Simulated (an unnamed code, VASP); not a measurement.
## One calculation of Ag, two programs

The input INCAR:

```
SYSTEM = Ag
PREC = Accurate
ENCUT = 520
EDIFF = 1E-6
ISMEAR = 0
SIGMA = 0.2
LREAL = .False.
LASPH = .True.
NELM = 100
ALGO = Normal
ISIF = 2
LWAVE = .False.
LCHARG = .True.
GGA = CA
LELF = .True.
LVHAR = .True.
NBANDS = 12
```

Contents of KPOINTS:

```
regular mesh
0
Gamma
  13 13 13
  0 0 0
```

Contents of POSCAR:

```
Ag
1.0
    0.0000000000      1.9996579419      1.9996579419
    1.9996579419      0.0000000000      1.9996579419
    1.9996579419      1.9996579419      0.0000000000
Ag
1
Direct
    0.0000000000      0.0000000000      0.0000000000
```

Input for the unnamed code:

```yaml
crystal:
  lattice:
    - [0.0, 1.9996579419, 1.9996579419]
    - [1.9996579419, 0.0, 1.9996579419]
    - [1.9996579419, 1.9996579419, 0.0]
  atoms:
    - { symbol: Ag, position: [0.0, 0.0, 0.0] }
hamiltonian:
  xc: lda
  pseudopotentials:
    kind: paw
    paw:
      Ag: "pseudopotentials/Ag.paw"
basis:
  ecutwfc: 420
  fft_grid_basis: typed
kpoints:
  mp_grid: { grid: [13, 13, 13], shift: [0, 0, 0] }
magnetization:
  spin_polarized: false
scf:
  occupations: { method: gaussian, width: 0.2 }
  lower_state_search: "off"
output:
  stress: true
```

Alike in both runs: task single point; functional LDA; k mesh 13 × 13 × 13; occupations gaussian, width 0.2 eV; no spin polarisation.

```csv
,VASP,unnamed code
version,VASP 6.6.1,unnamed code
potentials or method,"VASP PAW LDA potentials, release 64 (Ag), cutoff 520 eV","plane waves (420 eV) with PAW, scalar-relativistic"
valence electrons in the cell,11,19
```

|  | VASP | unnamed code | unnamed code less VASP |
| --- | --- | --- | --- |
| pressure (GPa) | 0.1 | 0.0 | -0.14 |

LDA's correlation is that of Perdew and Zunger in VASP and of Perdew and Wang (1992) in the unnamed code. VASP's potentials hold 11 valence electrons a cell and the unnamed code's 19, so a difference there can come from the potentials and not from the codes.

Time and hardware:

|  | unnamed code | VASP |
| --- | --- | --- |
| wall time | 0.6 s | not given |
| run on | 2 threads | 1 core |
| processor | Intel Xeon 6975P-C (Granite Rapids) | AMD EPYC 7R13 (Zen 3) |
| launch command | `dft run input.yaml --threads 2 --pin off --max-ram 5120MiB --backend cpu --events-out ev --progress --plain --runs-dir out` | `mpirun -np 1 vasp_std > vasp.out` |

Each time is that of a single run on a host shared with other jobs, which can slow it. A time includes anything else that the run computed. The unnamed code was a development build.
